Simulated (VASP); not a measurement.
A run of VASP 6.6.1 is set up as follows.

INCAR

```
ALGO     = Normal         # electronic algorithm
EDIFF    = 1E-6           # SCF threshold, eV
ENCUT    = 500            # plane-wave cutoff, eV
GGA      = PS             # functional
GGA_COMPAT= F            
ISIF     = 2              # what is computed and relaxed
ISMEAR   = 0              # smearing method
IVDW     = 12             # dispersion correction
LASPH    = T              # aspherical terms in the spheres
LCHARG   = F              # write CHGCAR
LREAL    = F              # projectors in reciprocal space
LWAVE    = F              # write WAVECAR
NBANDS   = 15             # bands
NELM     = 120            # most SCF steps
PREC     = Accurate       # precision mode
SIGMA    = 0.01           # smearing width, eV
```

File KPOINTS:

```
k-points
0
Gamma
  7 7 7
```

POSCAR

```
RbCl
1.0
    0.0000000000      3.2297513325      3.2297513325
    3.2297513325      0.0000000000      3.2297513325
    3.2297513325      3.2297513325      0.0000000000
Rb Cl
1 1
Direct
    0.0000000000      0.0000000000      0.0000000000
    0.5000000000      0.5000000000      0.5000000000
```

Potentials or basis: VASP PAW PBE potentials, release 64 (Rb_sv, Cl).

The run is started by

```bash
$ cat potpaw_PBE.64/Rb_sv/POTCAR potpaw_PBE.64/Cl/POTCAR > POTCAR
$ mpirun -np 1 vasp_std > vasp.out
```

(1) Predict the pressure.

(2) Estimate the dispersion energy per atom.

(3) Estimate the band gap on the k mesh.

## Answers

(1) -0.3 GPa.

(2) -0.200 eV.

(3) 5.01 eV.

Caveat: the PAW data sets were made with another functional, which shifts forces and pressure a little.

The PBEsol+D3(BJ) single point behind this (2 atoms in its input) needed 19 s of wall time on one MPI rank of Intel Xeon 8259CL. The host was shared with other jobs, which can slow a run.
